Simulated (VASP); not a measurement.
Wanted: the native input for a VASP 6.6.1 run.

```yaml
Task: single point
Functional: LDA
Potentials_or_basis: VASP PAW LDA potentials, release 64 (S, Mo_sv, Se)
Cutoff: 400 eV
k_mesh: 12 × 12 × 1
Occupations: gaussian, width 0.03 eV
Spin: no spin polarisation
Dipole_correction: yes
Further_INCAR_settings: ALGO = Normal; EDIFF = 1e-06; NBANDS = 20; NELMDL = -8
```

The structure of MoSeS lies in POSCAR:

```
MoSeS
1.0
    3.1813234803      0.0000000000      0.0000000000
   -1.5906617401      2.7551069516      0.0000000000
    0.0000000000      0.0000000000     30.1999999990
S Mo Se
1 1 1
Direct
    0.6666666667      0.3333333333      0.2318149739
    0.3333333333      0.6666666667      0.2821044593
    0.6666666667      0.3333333333      0.3380673219
```

The input as run:

INCAR

```
ALGO     = Normal         # electronic algorithm
DIPOL    = 0.5 0.5 0.284
EDIFF    = 1E-6           # SCF threshold, eV
ENCUT    = 400            # plane-wave cutoff, eV
GGA      = CA             # functional
GGA_COMPAT= False        
IDIPOL   = 3            
ISIF     = 2              # what is computed and relaxed
ISMEAR   = 0              # smearing method
LASPH    = True           # aspherical terms in the spheres
LCHARG   = False          # write CHGCAR
LDIPOL   = True         
LREAL    = False          # projectors in reciprocal space
LWAVE    = False          # write WAVECAR
NBANDS   = 20             # bands
NELM     = 120            # most SCF steps
NELMDL   = -8           
PREC     = Accurate       # precision mode
SIGMA    = 0.03           # smearing width, eV
```

KPOINTS

```
k-points
0
Gamma
  12 12 1
```

Potentials or basis: VASP PAW LDA potentials, release 64 (S, Mo_sv, Se).

Run with:

```sh
$ cat potpaw_LDA.64/S/POTCAR potpaw_LDA.64/Mo_sv/POTCAR potpaw_LDA.64/Se/POTCAR > POTCAR
$ mpirun -np 1 vasp_std > vasp.out
```

Results of the run:

```json
{
 "Largest force": "0.081 eV/Å",
 "Band gap on the k mesh": "1.76 eV"
}
```

Run time: 2.3 min on 1 thread of Intel(R) Xeon(R) Processor (Emerald Rapids), on a shared host, peak memory 0.29 GiB.
